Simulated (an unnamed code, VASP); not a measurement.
**Two plane-wave programs on Ti4Co3**

The input INCAR:

```
SYSTEM = Ti4Co3
ALGO     = Normal         ! electronic algorithm
DIPOL    = 0.5 0.5 0.500
EDIFF    = 1E-7           ! SCF threshold, eV
ENCUT    = 520            ! plane-wave cutoff, eV
GGA      = PS             ! functional
IDIPOL   = 3            
ISIF     = 2              ! what is computed and relaxed
ISMEAR   = 0              ! smearing method
ISPIN    = 2              ! spin polarisation
KPAR     = 4            
LASPH    = .True.         ! aspherical terms in the spheres
LCHARG   = .False.        ! write CHGCAR
LDIPOL   = .True.       
LMAXMIX  = 4              ! l up to which the mixer works
LORBIT   = 11             ! projections on sites
LREAL    = .False.        ! projectors in reciprocal space
LWAVE    = .False.        ! write WAVECAR
MAGMOM   = 0 0 0 0 0.75 0.75 0.75 ! initial moments
NBANDS   = 50             ! bands
NELM     = 150            ! most SCF steps
PREC     = Accurate       ! precision mode
SIGMA    = 0.1            ! smearing width, eV
```

The input KPOINTS:

```
k-points
0
Gamma
  12 12 1
  0 0 0
```

POSCAR

```
Ti4Co3
1.0
    2.9385073288      0.0000000000      0.0000000000
    0.0000000000      2.9385073288      0.0000000000
    0.0000000000      0.0000000000     23.8155219864
Ti Co
4 3
Direct
    0.0000000000      0.0000000000      0.3149206641
    0.0000000000      0.0000000000      0.4383068880
    0.0000000000      0.0000000000      0.5616931120
    0.0000000000      0.0000000000      0.6850793359
    0.5000000000      0.5000000000      0.3766137761
    0.5000000000      0.5000000000      0.5000000000
    0.5000000000      0.5000000000      0.6233862239
```

Input for the unnamed code:

```yaml
crystal:
  lattice:
    - [2.9385073288, 0.0, 0.0]
    - [0.0, 2.9385073288, 0.0]
    - [0.0, 0.0, 23.8155219864]
  atoms:
    - { symbol: Ti, position: [0.0, 0.0, 0.3149206641] }
    - { symbol: Co, position: [0.5, 0.5, 0.3766137761], spin: 0.75 }
    - { symbol: Ti, position: [0.0, 0.0, 0.438306888] }
    - { symbol: Co, position: [0.5, 0.5, 0.5], spin: 0.75 }
    - { symbol: Ti, position: [0.0, 0.0, 0.561693112] }
    - { symbol: Co, position: [0.5, 0.5, 0.6233862239], spin: 0.75 }
    - { symbol: Ti, position: [0.0, 0.0, 0.6850793359] }
basis:
  ecutwfc: 420
kpoints:
  mp_grid: { grid: [12, 12, 1] }
hamiltonian:
  xc: pbesol
scf:
  occupations: { method: gaussian, width: 0.1 }
output:
  forces: true
  stress: true
  eigenvalues: true
  populations: true
  write_density: true
  write_potential: true
  elf: true
  volumetric_format: npy
magnetization:
  spin_polarized: true
efield:
  axis: 3
  dipole_correction: true
  ramp_width: 0.04
```

Alike in both runs: task single point; functional PBEsol; k mesh 12 × 12 × 1; occupations gaussian, width 0.1 eV; collinear spin.

```csv
,VASP,unnamed code
version,VASP 6.6.1,unnamed code
potentials or method,"VASP PAW PBE potentials, release 64 (Ti_sv, Co)","scalar-relativistic, plane waves, PAW"
plane-wave cutoff (eV),520,420
valence electrons in the cell,75,99
```

|  | VASP | unnamed code | unnamed code less VASP |
| --- | --- | --- | --- |
| gap on the k mesh at the Fermi level (eV) | none | none | - |
| rms of the force components (eV/Å) | 0.215 | 0.022 | -0.1930 |
| net moment per atom (μB) | 0.17 | 0.63 | +0.463 |
| size of the moment on the site where the two differ most (μB) | 0.13 | 0.67 | +0.541 |

The net moments are unlike, so the other rows may belong to different states. VASP's potentials were made for PBE, not for PBEsol. Site moments also hang on the region over which each program counts them. A gap of «none» marks a metal or a gap that the smearing closes. VASP's potentials hold 75 valence electrons a cell and the unnamed code's 99, so a difference there can come from the potentials and not from the codes. The unnamed code's warnings: xc potential rough in thin density.

Cost of the runs:

- unnamed code: 5.4 min of wall time on 1 thread of an Intel Xeon at 2.7 GHz, started by `dft run input.yaml --threads 1 --pin off --max-ram 2560MiB --backend cpu --events-out ev --progress --plain --runs-dir out`.

Each run was timed once on a host shared with other jobs, which can slow it. A time includes anything else that the run computed. The unnamed code was a development build. These times show the scale of the cost.
